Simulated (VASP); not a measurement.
# V2I (P6/mmm) in VASP: notebook, part 2 of 2

VASP 6.6.1. The steps go on from the part before.

### 5 Single point, r2SCAN

This run uses another cell than the first one, of 17.49 Å³/atom.

Input file POSCAR:

```
V2I
1.0
    4.2356281932      0.0000000000      0.0000000000
   -2.1178140966      3.6681616163      0.0000000000
    0.0000000000      0.0000000000      3.3763739900
V I
2 1
Direct
    0.3333333333      0.6666666667      0.5000000000
    0.6666666667      0.3333333333      0.5000000000
    0.0000000000      0.0000000000      0.0000000000
```

Input file INCAR.step1:

```
PREC = Accurate ; ENCUT = 520
ISMEAR = 0 ; SIGMA = 0.1
LREAL = False ; LASPH = True
NELM = 80 ; NBANDS = 24
GGA = PE ; ALGO = Normal
EDIFF = 1E-4 ; LWAVE = True
LCHARG = False
```

Input file INCAR.step2:

```
PREC = Accurate ; ENCUT = 520
EDIFF = 1E-6 ; ISMEAR = 0
SIGMA = 0.1 ; LREAL = False
LASPH = True ; NELM = 80
ALGO = Normal ; ISIF = 2
LWAVE = False ; LCHARG = False
METAGGA = R2SCAN ; LMIXTAU = True
NBANDS = 24 ; ISTART = 1
```

Input file KPOINTS:

```
Automatic mesh
0
Gamma
  12 12 14
```

Potentials or basis: VASP PAW PBE potentials, release 64 (V_sv, I).

Started as:

```console
$ cat potpaw_PBE.64/V_sv/POTCAR potpaw_PBE.64/I/POTCAR > POTCAR
$ cp INCAR.step1 INCAR
$ mpirun -np 1 vasp_std > vasp.out
$ cp INCAR.step2 INCAR
$ mpirun -np 1 vasp_std > vasp.out
```

OUTCAR:

```text
PREC = Accurate
   ENCUT = 520
   EDIFF = 1E-6
   ISMEAR = 0
   LREAL = False
   LASPH = True
   NELM = 80
   ISIF = 2
   METAGGA = R2SCAN
   ISTART = 1

 ion  position               nearest neighbor table
   1  0.333  0.667  0.500-   2 2.45   2 2.45   2 2.45   3 2.97   3 2.97   3 2.97   3 2.97   3 2.97
                             3 2.97
   2  0.667  0.333  0.500-   1 2.45   1 2.45   1 2.45   3 2.97   3 2.97   3 2.97   3 2.97   3 2.97
                             3 2.97
   3  0.000  0.000  0.000-   1 2.97   2 2.97   1 2.97   2 2.97   2 2.97   2 2.97   1 2.97   1 2.97
                             2 2.97   2 2.97   1 2.97   1 2.97

  LATTYP: Found a hexagonal cell.
 ALAT       =     4.2356281932
 C/A-ratio  =     0.7971365370

  Lattice vectors:

 A1 = (   4.2356281932,   0.0000000000,   0.0000000000)
 A2 = (  -2.1178140966,   3.6681616163,   0.0000000000)
 A3 = (   0.0000000000,   0.0000000000,   3.3763739900)

Analysis of symmetry for initial positions (statically):
=====================================================================
 Subroutine PRICEL returns:
 Original cell was already a primitive cell.

 Routine SETGRP: Setting up the symmetry group for a
 hexagonal supercell.

 Subroutine GETGRP returns: Found 24 space group operations
 (whereof 24 operations were pure point group operations)
 out of a pool of 24 trial point group operations.

The static configuration has the point symmetry D_6h.

Analysis of symmetry for dynamics (positions and initial velocities):
=====================================================================
 Subroutine PRICEL returns:
 Original cell was already a primitive cell.

 Routine SETGRP: Setting up the symmetry group for a
 hexagonal supercell.

 Subroutine GETGRP returns: Found 24 space group operations
 (whereof 24 operations were pure point group operations)
 out of a pool of 24 trial point group operations.

The dynamic configuration has the point symmetry D_6h.

 Subroutine INISYM returns: Found 24 space group operations
[... 111 lines left out ...]
   NUPDOWN=      -1.0000    fix difference up-down
   EMIN   =  10.00;   EMAX   =-10.00  energy-range for DOS
   EFERMI =   0.00;   METHOD = LEGACY
   ISMEAR =     0;   SIGMA  =   0.10  broadening in eV -4-tet -1-fermi 0-gaus
   EFERMI_NEDOS =   21; number of points for ismear=-14 and -15
   IALGO  =     38    algorithm
   IMIX   =      4    mixing-type and parameters
     AMIX     =   0.40;   BMIX     =  1.00
     AMIX_MAG =   1.60;   BMIX_MAG =  1.00
  volume/ion in A,a.u.               =      17.49       118.00
  Fermi-wavevector in a.u.,A,eV,Ry     =   1.402729  2.650774 26.771496  1.967649
  Thomas-Fermi vector in A             =   2.525462
   LORBIT       =      0    0 simple, 1 ext, 2 COOP (PROOUT), +10 PAW based schemes
   METAGGA = R2SCAN    functional components
   LHFCALC =     F    Hartree Fock is set to
   AEXX    =    0.0000 exact exchange contribution
   IVDW    =     0    specifies the selected vdW correction
   LEPSILON=     F    determine dielectric tensor
   LRPA    =     F    only Hartree local field effects (RPA)
 non-spin polarized calculation
 Gauss-broadening in eV      SIGMA  =   0.10
  energy-cutoff  :      520.00
  volume of cell :       52.46
 maximum number of plane-waves:      1440
 NGX is ok and might be reduce to    32
   NGX = 15   NGY = 15   NGZ = 13

 number of electron      32.9999997 magnetization

 Free energy of the ion-electron system (eV)
  ---------------------------------------------------
  ext. energy  EPLUGINS =         0.00000000
  ---------------------------------------------------
  free energy    TOTEN  =       -49.38340713 eV

  energy without entropy =      -49.36020177  energy(sigma->0) =      -49.37180445

 E-fermi :  10.9221     XC(G=0): -12.5941

 val. band max:       10.9195209275   @ k =   0.0833   0.0833   0.2857
 cond. band min:      10.9230507721   @ k =   0.1667   0.0000   0.3571
 fundamental gap:      0.0035298446
 Fermi energy:        10.9220591549

 k-point     1 :       0.0000    0.0000    0.0000
  band No.  band energies     occupation
      1     -55.5588      2.00000
      2     -55.2969      2.00000
      3     -28.5422      2.00000
      4     -28.5422      2.00000
      5     -28.4454      2.00000
      6     -28.2531      2.00000
[... 637 lines left out ...]
     23      13.6593      0.00000
     24      16.3348      0.00000

 [... further k-points ...]
[... 5 lines left out ...]
  --------------------------------------------------------------------------------------
  -------------------------------------------------------------------------------------
  Total        0.1410240      0.1410240      0.0191745      0.0000000      0.0000000      0.0000000
  in kB        4.3071174      4.3071174      0.5856237      0.0000000      0.0000000      0.0000000
  external PRESSURE =       3.0666195 kB  Pullay stress =       0.0000000 kB

 VOLUME and BASIS-vectors are now :
 -----------------------------------------------------------------------------
  energy-cutoff  :      520.00
  volume of cell :       52.46
      direct lattice vectors                 reciprocal lattice vectors
     4.235628193  0.000000000  0.000000000     0.236092488  0.136308062  0.000000000
    -2.117814097  3.668161616  0.000000000     0.000000000  0.272616123  0.000000000
     0.000000000  0.000000000  3.376373990     0.000000000  0.000000000  0.296175721

 POSITION                                       TOTAL-FORCE (eV/Angst)
 -----------------------------------------------------------------------------------
     -0.00000      2.44544      1.68819        -0.000000      0.000000      0.000000
      2.11781      1.22272      1.68819         0.000000      0.000000     -0.000000
      0.00000      0.00000      0.00000         0.000000      0.000000      0.000000
 -----------------------------------------------------------------------------------
    total drift:                               -0.000000      0.000000      0.000000

  FREE ENERGIE OF THE ION-ELECTRON SYSTEM (eV)
  ---------------------------------------------------
  free  energy   TOTEN  =       -49.3834071277 eV

  energy  without entropy=      -49.3602017750  energy(sigma->0) =      -49.37180445
```

Run time: 12 min. Hardware: 1 thread of Oxide Virtual Turin-like, shared host; peak memory 0.27 GiB.

Results:

* Free energy: -49.3834 eV
* Pressure: 0.3 GPa
* Band gap on the k mesh: zero (an odd number of electrons rules out a gap without spin polarisation)

Levels at points of the mesh, in eV from the Fermi level:
```
           k point  band 14  band 15  band 16  band 17  band 18  band 19
(0.00, 0.00, 0.00)    -0.87    -0.44    -0.44    -0.12    -0.12     0.19
(0.50, 0.00, 0.00)    -1.10    -1.08    -0.66    -0.62     1.14     1.96
(0.00, 0.00, 0.50)    -1.84    -1.08    -1.08     0.14     0.14     0.46
(0.50, 0.00, 0.50)    -1.34    -1.13    -0.47     1.62     1.73     1.86
```

Caveat: the PAW data sets were made with another functional, which shifts forces and pressure a little; spin-orbit coupling is left out, which moves the levels of the heavy elements; an odd number of electrons without spin polarisation forces a metal; a magnetic or distorted state may lie lower; the run has no spin polarisation.

### 6 Summary

| task | spin | cell | k mesh | cutoff (eV) | gap on the mesh (eV) | pressure (GPa) | relaxed volume (Å³/atom) |
| --- | --- | --- | --- | --- | --- | --- | --- |
| single point | collinear, ferromagnetic start | a = 4.091, b = 4.091, c = 4.418 Å, angles 90.0, 90.0, 120.0°, 3 atoms | 6 × 6 × 4 | 520 | none | -6.0 | - |
| relaxation of cell and atoms | off | relaxed from a = 4.091, b = 4.091, c = 4.418 Å, angles 90.0, 90.0, 120.0°, 3 atoms | 6 × 6 × 4 | 600 | none | 0.1 | 17.56 |
| relaxation of cell and atoms | off | relaxed from a = 4.216, b = 4.216, c = 3.414 Å, angles 90.0, 90.0, 120.0°, 3 atoms | 6 × 6 × 6 | 600 | none | 0.2 | 17.45 |
| single point | off | a = 4.236, b = 4.236, c = 3.376 Å, angles 90.0, 90.0, 120.0°, 3 atoms | 12 × 12 × 14 | 520 | none | 0.3 | - |

Alike in all rows: level r2SCAN; potentials or basis VASP PAW PBE potentials, release 64 (V_sv, I); smearing gaussian 0.1 eV.

Caveats: the PAW data sets were made with another functional, which shifts forces and pressure a little; spin-orbit coupling is left out, which moves the levels of the heavy elements; an odd number of electrons without spin polarisation forces a metal (at least some runs); a magnetic or distorted state may lie lower (at least some runs); the cell stands under tension (at least some runs); the volume moved by over 15 % at a fixed basis, so the end points are rough (at least some runs).

Total energies depend on the potentials used, so only differences within one code and one set of settings carry meaning.
